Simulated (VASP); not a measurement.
# Ba4Sb2N (I4/mmm) in VASP: further runs, part 2 of 2

VASP 6.6.1.

## Step 3: Relaxation of cell and atoms, PBE

Contents of INCAR:

```
SYSTEM = Ba4Sb2N
  PREC = Accurate
  ENCUT = 600
  EDIFF = 1E-7
  ISMEAR = 0
  SIGMA = 0.1184
  LREAL = .False.
  LASPH = .True.
  NELM = 60
  ALGO = Normal
  ISIF = 3
  LWAVE = .False.
  LCHARG = .False.
  GGA = PE
  IBRION = 2
  NSW = 60
  EDIFFG = -0.01
```

Contents of KPOINTS:

```
Automatic mesh
0
Gamma
  4 4 4
  0 0 0
```

Contents of POSCAR:

```
Ba4Sb2N
1.0
    0.0000000000      5.1531250000      0.0000000000
    5.1531250000      0.0000000000      0.0000000000
    2.5765620000      2.5765620000     -9.0381130000
Ba N Sb
4 1 2
Direct
    0.3275100000      0.3275100000      0.3449800000
    0.6724900000      0.6724900000      0.6550200000
    0.5000000000      0.0000000000      0.0000000000
    0.0000000000      0.5000000000      0.0000000000
    0.5000000000      0.5000000000      0.0000000000
    0.1368000000      0.1368000000      0.7264000000
    0.8632000000      0.8632000000      0.2736000000
```

Potentials or basis: VASP PAW PBE potentials, release 64 (Ba_sv, N, Sb).

Run with:

```
$ cat potpaw_PBE.64/Ba_sv/POTCAR potpaw_PBE.64/N/POTCAR potpaw_PBE.64/Sb/POTCAR > POTCAR
$ mpirun -np 1 vasp_std > vasp.out
```

OUTCAR:

```text
SYSTEM = Ba4Sb2N
   PREC = Accurate
   ENCUT = 600
   EDIFF = 1E-7
   ISMEAR = 0
   LREAL = .False.
   LASPH = .True.
   NELM = 60
   ISIF = 3
   GGA = PE
   IBRION = 2
   NSW = 60
   EDIFFG = -0.01

 ion  position               nearest neighbor table
   1  0.328  0.328  0.345-   5 3.12   6 3.45   7 3.70   7 3.70   7 3.70   7 3.70   4 4.04   3 4.04
                             4 4.04   3 4.04   2 4.60   2 4.60   2 4.60   2 4.60
   2  0.672  0.672  0.655-   5 3.12   7 3.45   6 3.70   6 3.70   6 3.70   6 3.70   3 4.04   4 4.04
                             3 4.04   4 4.04   1 4.60   1 4.60   1 4.60   1 4.60
   3  0.500  0.000  0.000-   5 2.58   5 2.58   7 3.57   6 3.57   6 3.57   7 3.57   4 3.64   4 3.64
                             4 3.64   4 3.64   2 4.04   1 4.04   1 4.04   2 4.04
   4  0.000  0.500  0.000-   5 2.58   5 2.58   7 3.57   6 3.57   7 3.57   6 3.57   3 3.64   3 3.64
                             3 3.64   3 3.64   2 4.04   1 4.04   1 4.04   2 4.04
   5  0.500  0.500  0.000-   3 2.58   4 2.58   3 2.58   4 2.58   1 3.12   2 3.12
   6  0.137  0.137  0.726-   1 3.45   3 3.57   4 3.57   4 3.57   3 3.57   2 3.70   2 3.70   2 3.70
                             2 3.70
   7  0.863  0.863  0.274-   2 3.45   3 3.57   4 3.57   4 3.57   3 3.57   1 3.70   1 3.70   1 3.70
                             1 3.70

  LATTYP: Found a body centered tetragonal cell.
 ALAT       =     5.1531250000
 C/A-ratio  =     3.5078182656

  Lattice vectors:

 A1 = (  -2.5765620000,   2.5765630000,   9.0381130000)
 A2 = (   2.5765630000,  -2.5765620000,   9.0381130000)
 A3 = (   2.5765620000,   2.5765620000,  -9.0381130000)

Analysis of symmetry for initial positions (statically):
=====================================================================
 Subroutine PRICEL returns:
 Original cell was already a primitive cell.

 Routine SETGRP: Setting up the symmetry group for a
 body centered tetragonal supercell.

 Subroutine GETGRP returns: Found 16 space group operations
 (whereof 16 operations were pure point group operations)
 out of a pool of 16 trial point group operations.

The static configuration has the point symmetry D_4h.

Analysis of symmetry for dynamics (positions and initial velocities):
=====================================================================
 Subroutine PRICEL returns:
 Original cell was already a primitive cell.

 Routine SETGRP: Setting up the symmetry group for a
 body centered tetragonal supercell.

 Subroutine GETGRP returns: Found 16 space group operations
 (whereof 16 operations were pure point group operations)
 out of a pool of 16 trial point group operations.

The dynamic configuration has the point symmetry D_4h.

 Subroutine INISYM returns: Found 16 space group operations
 (whereof 16 operations are pure point group operations),
 and found     1 'primitive' translations

----------------------------------------------------------------------------------------

                                     Primitive cell

  volume of cell :     240.0044

  direct lattice vectors                    reciprocal lattice vectors
     0.000000000  5.153125000  0.000000000     0.000000000  0.194057004  0.055321271
     5.153125000  0.000000000  0.000000000     0.194057004  0.000000000  0.055321271
     2.576562000  2.576562000 -9.038113000     0.000000000  0.000000000 -0.110642564

  length of vectors
     5.153125000  5.153125000  9.744989999     0.201788414  0.201788414  0.110642564

  position of ions in fractional coordinates (direct lattice)
     0.327510000  0.327510000  0.344980000
     0.672490000  0.672490000  0.655020000
     0.500000000  0.000000000  0.000000000
[... 49 lines left out ...]
  0.500000  0.500000  0.000000      2.000000
  0.000000  0.000000  0.250000      2.000000
  0.500000  0.000000  0.250000      4.000000
 -0.250000  0.000000  0.250000      8.000000
  0.500000  0.500000  0.250000      2.000000
 -0.250000 -0.250000  0.250000      4.000000
  0.000000  0.000000  0.500000      1.000000
   k-points           NKPTS =     13   k-points in BZ     NKDIM =     13   number of bands    NBANDS=     33
   number of dos      NEDOS =    301   number of ions     NIONS =      7
   total plane-waves  NPLWV = 141120
   dimension x,y,z NGX =    42 NGY =   42 NGZ =   80
   dimension x,y,z NGXF=    84 NGYF=   84 NGZF=  160
   ions per type =               4   1   2
   NGX,Y,Z   is equivalent  to a cutoff of  13.55, 13.55, 13.65 a.u.
   NGXF,Y,Z  is equivalent  to a cutoff of  27.10, 27.10, 27.30 a.u.
 SYSTEM =  Ba4Sb2N
   PREC   = accura    normal or accurate (medium, high low for compatibility)
   ISTART =      0    job   : 0-new  1-cont  2-samecut
   ICHARG =      2    charge: 1-file 2-atom 10-const
   ISPIN  =      1    spin polarized calculation?
   LNONCOLLINEAR =      F non collinear calculations
   LSORBIT =      F    spin-orbit coupling
   LASPH  =      T    aspherical Exc in radial PAW
   ENCUT  =  600.0 eV  44.10 Ry    6.64 a.u.  10.29 10.29 19.46*2*pi/ulx,y,z
   NELM   =     60;   NELMIN=  2; NELMDL= -5     # of ELM steps
   EDIFF  = 0.1E-06   stopping-criterion for ELM
   LREAL  =      F    real-space projection
   EDIFFG = -.1E-01   stopping-criterion for IOM
   NSW    =     60    number of steps for IOM
   IBRION =      2    ionic relax: 0-MD 1-quasi-New 2-CG
   NFREE  =      1    steps in history (QN), initial steepest desc. (CG)
   ISIF   =      3    stress and relaxation
   ISYM   =      2    0-nonsym 1-usesym 2-fastsym
   POTIM  = 0.5000    time-step for ionic-motion
   TEBEG  =    0.0;   TEEND  =   0.0 temperature during run
   PSTRESS=    0.0 pullay stress
   NELECT =      55.0000    total number of electrons
   NUPDOWN=      -1.0000    fix difference up-down
   EMIN   =  10.00;   EMAX   =-10.00  energy-range for DOS
   EFERMI =   0.00;   METHOD = LEGACY
   ISMEAR =     0;   SIGMA  =   0.12  broadening in eV -4-tet -1-fermi 0-gaus
   EFERMI_NEDOS =   21; number of points for ismear=-14 and -15
   IALGO  =     38    algorithm
   IMIX   =      4    mixing-type and parameters
     AMIX     =   0.40;   BMIX     =  1.00
     AMIX_MAG =   1.60;   BMIX_MAG =  1.00
  volume/ion in A,a.u.               =      34.29       231.38
  Fermi-wavevector in a.u.,A,eV,Ry     =   1.001819  1.893164 13.655375  1.003642
  Thomas-Fermi vector in A             =   2.134266
   LORBIT       =      0    0 simple, 1 ext, 2 COOP (PROOUT), +10 PAW based schemes
   GGA     = PE    functional components
   LHFCALC =     F    Hartree Fock is set to
   AEXX    =    0.0000 exact exchange contribution
   IVDW    =     0    specifies the selected vdW correction
   LEPSILON=     F    determine dielectric tensor
   LRPA    =     F    only Hartree local field effects (RPA)
 conjugate gradient relaxation of ions
 non-spin polarized calculation
 Gauss-broadening in eV      SIGMA  =   0.12
  energy-cutoff  :      600.00
  volume of cell :      240.00
 maximum number of plane-waves:      8038
 NGX is ok and might be reduce to    42

--------------------------------------- Ionic step        1  -------------------------------------------

 number of electron      54.9999999 magnetization

 Free energy of the ion-electron system (eV)
  ---------------------------------------------------
  ext. energy  EPLUGINS =         0.00000000
  ---------------------------------------------------
  free energy    TOTEN  =       -29.70680937 eV

  energy without entropy =      -29.67959707  energy(sigma->0) =      -29.69320322

 E-fermi :   3.1614     XC(G=0):  -8.8817

 val. band max:        3.1400713109   @ k =   0.5000   0.0000   0.2500
 cond. band min:       3.1954130240   @ k =   0.0000   0.0000   0.0000
 fundamental gap:      0.0553417131
 Fermi energy:         3.1614499398

 k-point     1 :       0.0000    0.0000    0.0000
  band No.  band energies     occupation
      1     -24.4983      2.00000
      2     -24.4739      2.00000
      3     -23.9335      2.00000
      4     -23.6073      2.00000
      5     -10.0198      2.00000
      6      -9.9689      2.00000
[... 573 lines left out ...]
  FREE ENERGIE OF THE ION-ELECTRON SYSTEM (eV)
  ---------------------------------------------------
  free  energy   TOTEN  =       -29.9661495594 eV

  energy  without entropy=      -29.9316771212  energy(sigma->0) =      -29.94891334

[... ionic steps 4 to 9 ...]

--------------------------------------- Ionic step       10  -------------------------------------------

 number of electron      55.0000000 magnetization

------------------------ aborting loop because EDIFF is reached ----------------------------------------
[... 77 lines left out ...]
--------------------------------------- Ionic step       12  -------------------------------------------

 number of electron      55.0000000 magnetization

 Free energy of the ion-electron system (eV)
  ---------------------------------------------------
  ext. energy  EPLUGINS =         0.00000000
  ---------------------------------------------------
  free energy    TOTEN  =       -29.97865356 eV

  energy without entropy =      -29.94163846  energy(sigma->0) =      -29.96014601

 E-fermi :   2.5124     XC(G=0):  -8.5039

 val. band max:        2.4603019597   @ k =   0.5000   0.0000   0.2500
 cond. band min:       2.5540100742   @ k =  -0.2500   0.0000   0.2500
 fundamental gap:      0.0937081144
 Fermi energy:         2.5124440567

 k-point     1 :       0.0000    0.0000    0.0000
  band No.  band energies     occupation
      1     -25.2489      2.00000
      2     -25.2363      2.00000
      3     -24.5880      2.00000
      4     -24.3710      2.00000
      5     -10.6161      2.00000
      6     -10.5701      2.00000
[... 491 lines left out ...]
  FREE ENERGIE OF THE ION-ELECTRON SYSTEM (eV)
  ---------------------------------------------------
  free  energy   TOTEN  =       -29.9786535582 eV

  energy  without entropy=      -29.9416384594  energy(sigma->0) =      -29.96014601

 reached required accuracy - stopping structural energy minimisation
```

Wall time 12 min (1 thread of Intel Xeon 6975P-C (Granite Rapids), shared host); peak memory 0.5 GiB.

Results:

```
Free energy                           : -29.9787 eV
Relaxed volume                        : 37.65 Å³/atom
Relaxed cell                          : a = 5.339 Å, b = 5.339 Å, c = 9.988 Å, α = 74.50°, β = 74.50°, γ = 90.00°
Space group after relaxing (to 0.1 Å) : I4/mmm (No. 139)
Energy gained by relaxing             : 38.8 meV/atom
Ionic steps                           : 12
Pressure after relaxing               : 0.0 GPa
Largest force after relaxing          : 0.008 eV/Å
Band gap on the k mesh                : zero (an odd number of electrons rules out a gap without spin polarisation)
```

Forces on the atoms (eV/Å):
```
Ba   0.000  0.000  0.003
Ba   0.000  0.000 -0.003
Ba   0.000  0.000  0.000
Ba   0.000  0.000  0.000
N    0.000  0.000  0.000
Sb   0.000  0.000 -0.008
Sb   0.000  0.000  0.008
```

The path:
| step | energy change (eV) | largest force (eV/Å) | pressure (GPa) | volume (Å³) |
| --- | --- | --- | --- | --- |
| 1 | 0.0000 | 0.2041 | 3.80 | 240.00 |
| 2 | -0.2464 | 0.1800 | -0.71 | 269.35 |
| 3 | -0.2593 | 0.1721 | -0.01 | 263.40 |
| 4 | -0.2593 | 0.1728 | -0.07 | 263.89 |
| 5 | -0.2626 | 0.1526 | -0.07 | 263.85 |
| 6 | -0.2692 | 0.0911 | -0.04 | 263.74 |
| 7 | -0.2672 | 0.0783 | 0.02 | 263.50 |
| 8 | -0.2708 | 0.0404 | -0.02 | 263.65 |
| 9 | -0.2718 | 0.0115 | 0.04 | 263.24 |
| 10 | -0.2718 | 0.0095 | 0.05 | 263.18 |
| 11 | -0.2718 | 0.0057 | -0.05 | 263.97 |
| 12 | -0.2718 | 0.0075 | 0.00 | 263.58 |

Final structure:
```yaml
crystal:
  lattice:
    - [0.00000, 5.33906, 0.00000]
    - [5.33906, 0.00000, 0.00000]
    - [2.66953, 2.66953, -9.24671]
  atoms:
    - { symbol: Ba, position: [0.33107, 0.33107, 0.33786] }
    - { symbol: Ba, position: [0.66893, 0.66893, 0.66214] }
    - { symbol: Ba, position: [0.50000, 0.00000, 0.00000] }
    - { symbol: Ba, position: [0.00000, 0.50000, 0.00000] }
    - { symbol: N, position: [0.50000, 0.50000, 0.00000] }
    - { symbol: Sb, position: [0.13816, 0.13816, 0.72367] }
    - { symbol: Sb, position: [0.86184, 0.86184, 0.27633] }
```

Levels at points of the mesh, in eV from the Fermi level:
| k point | band 25 | band 26 | band 27 | band 28 | band 29 | band 30 | band 31 | band 32 |
| --- | --- | --- | --- | --- | --- | --- | --- | --- |
| (0.00, 0.00, 0.00) | 0.05 | 0.21 | 0.34 | 0.34 | 1.38 | 1.49 | 1.59 | 1.90 |
| (0.50, 0.00, 0.00) | -0.70 | -0.48 | -0.47 | -0.05 | 2.11 | 2.20 | 2.79 | 3.11 |
| (0.50, 0.50, 0.00) | -0.64 | -0.48 | -0.35 | -0.34 | 1.57 | 1.90 | 2.95 | 2.99 |
| (0.00, 0.00, 0.50) | 0.14 | 0.14 | 0.27 | 0.27 | 0.95 | 1.52 | 1.56 | 2.37 |

Caveat: spin-orbit coupling is left out, which moves the levels of the heavy elements; an odd number of electrons without spin polarisation forces a metal; a magnetic or distorted state may lie lower.

## Step 4: Relaxation of cell and atoms, PBE+D4

Contents of INCAR:

```
PREC = Accurate ; ENCUT = 600
EDIFF = 1E-7 ; ISMEAR = 0
SIGMA = 0.1184 ; LREAL = False
LASPH = True ; NELM = 120
ALGO = Normal ; ISIF = 3
LWAVE = False ; LCHARG = False
GGA = PE ; IVDW = 13
IBRION = 2 ; NSW = 60
EDIFFG = -0.01 ; ISYM = 0
GGA_COMPAT = False ; NELMIN = 4
```

Contents of KPOINTS:

```
regular mesh
0
Gamma
  4 4 4
```

POSCAR is that of step 3.

Run with:

```
$ cat potpaw_PBE.64/Ba_sv/POTCAR potpaw_PBE.64/N/POTCAR potpaw_PBE.64/Sb/POTCAR > POTCAR
$ mpirun -np 1 vasp_std > vasp.out
```

Wall time 33 min (1 thread of Oxide Virtual Turin-like, shared host); peak memory 0.59 GiB.

The run converged. Its results:

```
Free energy                           : -31.6340 eV
Relaxed volume                        : 36.45 Å³/atom
Relaxed cell                          : a = 5.279 Å, b = 5.279 Å, c = 9.887 Å, α = 74.52°, β = 74.52°, γ = 90.00°
Space group after relaxing (to 0.1 Å) : I4/mmm (No. 139)
Energy gained by relaxing             : 18.5 meV/atom
Ionic steps                           : 10
Pressure after relaxing               : 0.0 GPa
Largest force after relaxing          : 0.006 eV/Å
Band gap on the k mesh                : zero (an odd number of electrons rules out a gap without spin polarisation)
Dispersion energy per atom            : -0.241 eV
```

Forces on the atoms (eV/Å):
```
Ba   0.000  0.000  0.004
Ba   0.000  0.000 -0.004
Ba   0.000  0.000  0.000
Ba   0.000  0.000  0.000
N    0.000  0.000  0.000
Sb   0.000  0.000 -0.006
Sb   0.000  0.000  0.006
```

Step by step:
```tsv
step	energy change (eV)	largest force (eV/Å)	pressure (GPa)	volume (Å³)
1	0.0000	0.1805	2.53	240.00
2	-0.1127	0.1659	-0.53	259.29
3	-0.1186	0.1607	-0.03	255.50
4	-0.1186	0.1612	-0.07	255.81
5	-0.1217	0.1408	-0.06	255.75
6	-0.1274	0.0785	-0.04	255.58
7	-0.1231	0.0885	0.04	255.20
8	-0.1284	0.0412	-0.02	255.47
9	-0.1292	0.0083	0.03	255.20
10	-0.1292	0.0062	0.04	255.16
```

Final structure:
```xyz
7
Lattice="0.0000 5.2792 0.0000 5.2792 0.0000 0.0000 2.6396 2.6396 -9.1557" Properties=species:S:1:pos:R:3 pbc="T T T"
Ba    2.6396    2.6396   -3.1019
Ba    5.2792    5.2792   -6.0538
Ba    0.0000    2.6396    0.0000
Ba    5.2792    2.6396   -9.1557
N     2.6396    2.6396    0.0000
Sb    2.6396    2.6396   -6.6240
Sb    5.2792    5.2792   -2.5317
```

Levels at points of the mesh, in eV from the Fermi level:
| k point | band 25 | band 26 | band 27 | band 28 | band 29 | band 30 | band 31 | band 32 |
| --- | --- | --- | --- | --- | --- | --- | --- | --- |
| (0.00, 0.00, 0.00) | 0.06 | 0.19 | 0.33 | 0.33 | 1.33 | 1.42 | 1.56 | 1.89 |
| (0.50, 0.00, 0.00) | -0.72 | -0.52 | -0.51 | -0.05 | 2.09 | 2.17 | 2.80 | 3.15 |
| (0.00, 0.50, 0.50) | -0.72 | -0.52 | -0.51 | -0.05 | 2.09 | 2.17 | 2.80 | 3.15 |
| (0.50, 0.00, 0.50) | -0.72 | -0.52 | -0.51 | -0.05 | 2.09 | 2.17 | 2.80 | 3.15 |
| (0.00, 0.50, 0.00) | -0.72 | -0.52 | -0.51 | -0.05 | 2.09 | 2.17 | 2.80 | 3.15 |
| (0.50, 0.50, 0.00) | -0.69 | -0.49 | -0.37 | -0.34 | 1.54 | 1.88 | 2.95 | 2.99 |
| (0.50, 0.50, 0.50) | -0.69 | -0.49 | -0.37 | -0.34 | 1.54 | 1.88 | 2.95 | 2.99 |
| (0.00, 0.00, 0.50) | 0.16 | 0.16 | 0.26 | 0.26 | 0.89 | 1.46 | 1.54 | 2.37 |

Caveat: spin-orbit coupling is left out, which moves the levels of the heavy elements; an odd number of electrons without spin polarisation forces a metal; a magnetic or distorted state may lie lower.

The gap in the log of VASP goes by the Fermi energy; the results here count the filled bands.